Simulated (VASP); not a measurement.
A run of VASP 6.6.1:

Contents of INCAR:

```
SYSTEM = Ti3N5
  PREC = Accurate
  ENCUT = 520
  EDIFF = 1E-6
  ISMEAR = 0
  SIGMA = 0.1
  LREAL = .FALSE.
  LASPH = .TRUE.
  NELM = 150
  ALGO = Normal
  ISIF = 2
  LWAVE = .FALSE.
  LCHARG = .FALSE.
  ISPIN = 2
  MAGMOM = 0 0 0 0 3 0 0 0
  LORBIT = 11
  LMAXMIX = 4
  LDIPOL = .TRUE.
  IDIPOL = 3
  DIPOL = 0.5 0.5 0.343
  GGA = PE
  NBANDS = 44
```

The input KPOINTS:

```
regular mesh
0
G
  9 9 1
  0 0 0
```

File POSCAR:

```
Ti3N5
1.0
    3.0028555063      0.0000000000      0.0000000000
   -1.5014277532      2.6005491524      0.0000000000
    0.0000000000      0.0000000000     24.1233847547
N Ti
5 3
Direct
    0.3333333333      0.6666666667      0.1658142106
    0.0000000000      0.0000000000      0.2674509120
    0.6666666667      0.3333333333      0.3654788005
    0.3333333333      0.6666666667      0.4611038156
    1.2222222222     -0.2222222222      0.5170661116
    0.6666666667      0.3333333333      0.2166325614
    0.3333333333      0.6666666667      0.3190139885
    0.0000000000      0.0000000000      0.4290633808
```

Potentials or basis: VASP PAW PBE potentials, release 64 (N, Ti_sv).

The run is started by

```sh
$ cat potpaw_PBE.64/N/POTCAR potpaw_PBE.64/Ti_sv/POTCAR > POTCAR
$ mpirun -np 1 vasp_std > vasp.out
```

Hardware: 1 thread of Intel(R) Xeon(R) Platinum 8124M CPU @ 3.00GHz (Skylake/Cascade Lake), on a shared host.

**Question.** Estimate the wall time of this run.

**Answer.** Run time: 15 min on 1 thread of Intel(R) Xeon(R) Platinum 8124M CPU @ 3.00GHz (Skylake/Cascade Lake), on a shared host, peak memory 0.58 GiB. Counts: scf iterations 42, k points 25.
